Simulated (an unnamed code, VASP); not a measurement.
## One calculation of Cd, two programs

INCAR

```
SYSTEM = Cd
ALGO = Fast
EDIFF = 1E-6
ENCUT = 520
GGA = PE
ISIF = 2
ISMEAR = 0
LASPH = .TRUE.
LCHARG = .FALSE.
LREAL = .FALSE.
LWAVE = .FALSE.
NBANDS = 12
NELM = 60
PREC = Accurate
SIGMA = 0.15
```

File KPOINTS:

```
k-points
0
G
  21 21 21
  0 0 0
```

POSCAR

```
Cd
1.0
    1.5820886613      0.9134193145      2.5302646583
   -1.5820886613      0.9134193145      2.5302646583
    0.0000000000     -1.8268386290      2.5302646583
Cd
1
Direct
    0.0000000000      0.0000000000      0.0000000000
```

Input for the unnamed code:

```yaml
crystal:
  lattice:
    - [1.5820886613, 0.9134193145, 2.5302646583]
    - [-1.5820886613, 0.9134193145, 2.5302646583]
    - [0.0, -1.826838629, 2.5302646583]
  atoms:
    - { symbol: Cd, position: [0.0, 0.0, 0.0] }
basis:
  ecutwfc: 420
kpoints:
  mp_grid: { grid: [21, 21, 21] }
hamiltonian:
  xc: pbe
scf:
  occupations: { method: gaussian, width: 0.15 }
output:
  forces: true
  stress: true
  eigenvalues: true
```

Alike in both runs: task single point; functional PBE; k mesh 21 × 21 × 21; occupations gaussian, width 0.15 eV; no spin polarisation.

|  | VASP | unnamed code |
| --- | --- | --- |
| version | VASP 6.6.1 | unnamed code |
| potentials or method | VASP PAW PBE potentials, release 64 (Cd) | scalar-relativistic, plane waves, PAW |
| plane-wave cutoff (eV) | 520 | 420 |
| valence electrons in the cell | 12 | 20 |

The unnamed code gave:

- gap on the k mesh at the Fermi level (eV): none
- pressure (GPa): 1.9

**Question.** Estimate VASP's values.

**Answer.** gap on the k mesh at the Fermi level (eV): none; pressure (GPa): 2.2.

A gap of «none» marks a metal or a gap that the smearing closes. With one functional, cell and mesh, what is left measures potentials, basis and numerics. VASP's potentials hold 12 valence electrons a cell and the unnamed code's 20, so a difference there can come from the potentials and not from the codes.

Cost of the runs:

|  | unnamed code | VASP |
| --- | --- | --- |
| wall time | 11 s | not given |
| run on | 1 thread | 1 core |
| processor | not recorded | Intel Xeon 8259CL |
| launch command | `dft run input.yaml --threads 1 --pin off --max-ram 1228MiB --backend cpu --events-out ev --progress --plain --runs-dir out` | `mpirun -np 1 vasp_std > vasp.out` |

Each time is that of a single run on a shared host, so it is rough. A time includes anything else that the run computed. The unnamed code was a development build.
